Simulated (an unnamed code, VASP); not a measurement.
## One calculation of TiB, two programs

The input POSCAR:

```
TiB
1.0
    0.0000000000      2.1010000000      2.1010000000
    2.1010000000      0.0000000000      2.1010000000
    2.1010000000      2.1010000000      0.0000000000
Ti B
1 1
Direct
    0.2050000000      0.2050000000      0.2050000000
    0.0450000000      0.0450000000      0.0450000000
```

INCAR.step1

```
PREC     = Accurate       # precision mode
ENCUT    = 520            # plane-wave cutoff, eV
ISMEAR   = -1             # smearing method
SIGMA    = 0.05           # smearing width, eV
LREAL    = F              # projectors in reciprocal space
LASPH    = T              # aspherical terms in the spheres
NELM     = 60             # most SCF steps
NBANDS   = 14             # bands
GGA      = PE             # functional
ALGO     = Normal         # electronic algorithm
EDIFF    = 1E-4           # SCF threshold, eV
LWAVE    = T              # write WAVECAR
LCHARG   = F              # write CHGCAR
```

The input INCAR.step2:

```
PREC     = Accurate       # precision mode
ENCUT    = 520            # plane-wave cutoff, eV
EDIFF    = 1E-8           # SCF threshold, eV
ISMEAR   = -1             # smearing method
SIGMA    = 0.05           # smearing width, eV
LREAL    = F              # projectors in reciprocal space
LASPH    = T              # aspherical terms in the spheres
NELM     = 60             # most SCF steps
ALGO     = Normal         # electronic algorithm
ISIF     = 2              # what is computed and relaxed
LWAVE    = F              # write WAVECAR
LCHARG   = F              # write CHGCAR
METAGGA  = R2SCAN         # meta-GGA
LMIXTAU  = T            
LEFG     = T            
NBANDS   = 14             # bands
ISTART   = 1
```

The input KPOINTS:

```
Automatic mesh
0
Gamma
  12 12 12
```

Input for the unnamed code:

```yaml
crystal:
  lattice:
    - [0.0, 2.101, 2.101]
    - [2.101, 0.0, 2.101]
    - [2.101, 2.101, 0.0]
  atoms:
    - { symbol: Ti, position: [0.205, 0.205, 0.205] }
    - { symbol: B, position: [0.045, 0.045, 0.045] }
kpoints:
  mp_grid: { grid: [12, 12, 12] }
scf:
  occupations: { method: fermi_dirac, width: 0.05 }
hamiltonian:
  xc: r2scan
  pseudopotentials: { kind: paw }
output:
  forces: true
  stress: true
  eigenvalues: true
  efg: { contact_densities: true }
  populations: true
  write_density: true
  write_potential: true
  elf: true
  volumetric_format: npy
```

Change from the starting cell: shortest bond scaled by 0.64, PAW files.

Alike in both runs: task electric field gradients; functional r2SCAN; k mesh 12 × 12 × 12; occupations fermi-dirac, width 0.05 eV; no spin polarisation.

```csv
,VASP,unnamed code
version,VASP 6.6.1,unnamed code
potentials or method,"VASP PAW PBE potentials, release 64 (Ti_sv, B)","PAW with the unnamed code's default frozen-core files, scalar-relativistic"
plane-wave cutoff (eV),520,500
valence electrons in the cell,15,15
```

```tsv
	VASP	unnamed code	unnamed code less VASP
pressure (GPa)	186.3	181.9	-4.46
traceless stress, the component that is largest in VASP (GPa)	146.66	142.13	-4.529
rms of the force components (eV/Å)	26.583	25.845	-0.7383
size of Vzz on the site where it differs most (V/Å²)	201.1	263.7	+62.64
```

VASP's potentials were made for PBE, not for r2SCAN. Atom by atom the forces differ by 0.738 eV/Å (rms over components). Both programs put the cell under a high pressure, so it lies far from rest at this level. The functional is the same, so the differences come from potentials, cutoffs and numerics.

Noted on VASP's run: the cell as given lies far from equilibrium.

Run times:

- unnamed code: 16 s of wall time on 1 thread of an Intel Xeon Platinum 8259CL (Skylake/Cascade Lake), started by `dft run input.yaml --threads 1 --pin off --max-ram 2048MiB --backend cpu --events-out ev --progress --plain --runs-dir out`.

Each time is that of a single run on a host shared with other jobs, which can slow it. A time includes anything else that the run computed. The unnamed code was a development build.
